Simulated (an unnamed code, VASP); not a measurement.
One calculation of MgO, two programs

File POSCAR:

```
MgO
1.0
    3.4841042127      0.0000000000      0.0000000000
   -1.7420521064      3.0173227576      0.0000000000
    0.0000000000      0.0000000000      4.2066160337
Mg O
2 2
Direct
    0.6666666667      0.3333333333      0.7500000000
    0.3333333333      0.6666666667      0.2500000000
    0.6666666667      0.3333333333      0.2500000000
    0.3333333333      0.6666666667      0.7500000000
```

File INCAR.step1:

```
ALGO = Normal
EDIFF = 1E-5
ENCUT = 920
GGA = PE
GGA_COMPAT = F
ISMEAR = 0
LASPH = T
LCHARG = F
LREAL = F
LWAVE = T
NBANDS = 24
NELM = 120
PREC = Accurate
SIGMA = 0.05
```

INCAR.step2

```
ALGO = Normal
EDIFF = 1E-6
ENCUT = 920
GGA_COMPAT = F
ISIF = 2
ISMEAR = 0
ISTART = 1
LASPH = T
LCHARG = F
LMIXTAU = T
LREAL = F
LWAVE = F
METAGGA = R2SCAN
NBANDS = 24
NELM = 120
PREC = Accurate
SIGMA = 0.05
```

The input KPOINTS:

```
k-points
0
Gamma
  6 6 6
```

Input for the unnamed code:

```yaml
crystal:
  lattice:
    - [3.4841042127, 0.0, 0.0]
    - [-1.7420521064, 3.0173227576, 0.0]
    - [0.0, 0.0, 4.2066160337]
  atoms:
    - { symbol: Mg, position: [0.6666666667, 0.3333333333, 0.75] }
    - { symbol: Mg, position: [0.3333333333, 0.6666666667, 0.25] }
    - { symbol: O, position: [0.6666666667, 0.3333333333, 0.25] }
    - { symbol: O, position: [0.3333333333, 0.6666666667, 0.75] }
basis:
  ecutwfc: 500
kpoints:
  mp_grid: { grid: [6, 6, 6] }
hamiltonian:
  xc: r2scan
scf:
  occupations: { method: gaussian, width: 0.05 }
output:
  forces: true
  stress: true
  eigenvalues: true
```

Change from the starting cell: strain +0.0050 x Voigt [0, 0, 1, 0, 0, 0], atoms carried along.

Alike in both runs: task single point; functional r2SCAN; k mesh 6 × 6 × 6; occupations gaussian, width 0.05 eV; no spin polarisation.

|  | VASP | unnamed code |
| --- | --- | --- |
| version | VASP 6.6.1 | unnamed code |
| potentials or method | VASP PAW PBE potentials, release 64 (Mg_sv, O) | scalar-relativistic, plane waves, PAW |
| plane-wave cutoff (eV) | 920 | 500 |
| valence electrons in the cell | 32 | 32 |

```csv
,VASP,unnamed code,unnamed code less VASP
gap on the k mesh at the Fermi level (eV),4.07,4.06,-0.005
least direct gap on the mesh (eV),4.07,4.06,-0.005
pressure (GPa),-0.2,-0.7,-0.44
"traceless stress, the component that is largest in VASP (GPa)",-0.70,-0.64,+0.059
```

VASP's potentials were made for PBE, not for r2SCAN. The functional is the same, so the differences come from potentials, cutoffs and numerics.

Cost of the runs:

|  | unnamed code | VASP |
| --- | --- | --- |
| wall time | 3.3 s | not given |
| run on | 1 thread | 1 core |
| processor | Arm Neoverse V2 | Intel Xeon Platinum 8259CL (Skylake/Cascade Lake) |
| launch command | `dft run input.yaml --threads 1 --pin off --max-ram 2560MiB --backend cpu --events-out ev --progress --plain --runs-dir out` | `mpirun -np 1 vasp_std > vasp.out` |

Each time is that of a single run on a host shared with other jobs, which can slow it. A run may also have computed things that aren't shown. The unnamed code was a development build.
